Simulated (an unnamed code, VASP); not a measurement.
C in VASP and in the unnamed code

```
C
1.0
     1.78340   -1.78340    0.00000
     1.78340    0.00000   -1.78340
     8.02530    6.68775    6.68775
C
12
Direct
  0.59895 0.59895 0.27087
  0.97395 0.97395 0.10420
  0.22395 0.22395 0.43753
  0.47395 0.47395 0.77087
  0.84895 0.84895 0.60420
  0.09895 0.09895 0.93753
  0.56770 0.56770 0.39587
  0.94270 0.94270 0.22920
  0.19270 0.19270 0.56253
  0.44270 0.44270 0.89587
  0.81770 0.81770 0.72920
  0.31770 0.31770 0.06253
```

Alike in both runs: task single point; functional LDA; k mesh 10 × 10 × 2; occupations gaussian, width 0.05 eV; no spin polarisation.

|  | VASP | unnamed code |
| --- | --- | --- |
| version | VASP 6.6.1 | unnamed code |
| potentials or method | VASP PAW LDA potentials, release 64 (C) | scalar-relativistic, plane waves, PAW |
| plane-wave cutoff (eV) | 520 | 420 |
| valence electrons in the cell | 48 | 48 |

|  | VASP | unnamed code | unnamed code less VASP |
| --- | --- | --- | --- |
| gap on the k mesh at the Fermi level (eV) | 0.74 | 0.74 | -0.001 |
| pressure (GPa) | -7.1 | -8.6 | -1.44 |
| traceless stress, the component that is largest in VASP (GPa) | -33.05 | -33.10 | -0.043 |
| rms of the force components (eV/Å) | 1.432 | 1.438 | +0.0060 |

LDA's correlation is that of Perdew and Zunger in VASP and of Perdew and Wang (1992) in the unnamed code. Atom by atom the forces differ by 0.008 eV/Å (rms over components).

Cost of the runs:

|  | VASP | unnamed code |
| --- | --- | --- |
| wall time | not given | 2 s |
| run on | 1 core | 2 threads |
| processor | Intel Xeon Platinum 8488C (Sapphire Rapids) | Intel Xeon 6975P-C (Granite Rapids) |
| launch command | `mpirun -np 1 vasp_std > vasp.out` | `dft run input.yaml --threads 2 --pin off --max-ram 5120MiB --backend cpu --events-out ev --progress --plain --runs-dir out` |

Each run was timed once on a shared host, so it is rough. A run may also have computed things that aren't shown. The unnamed code was a development build. These times show the scale of the cost.
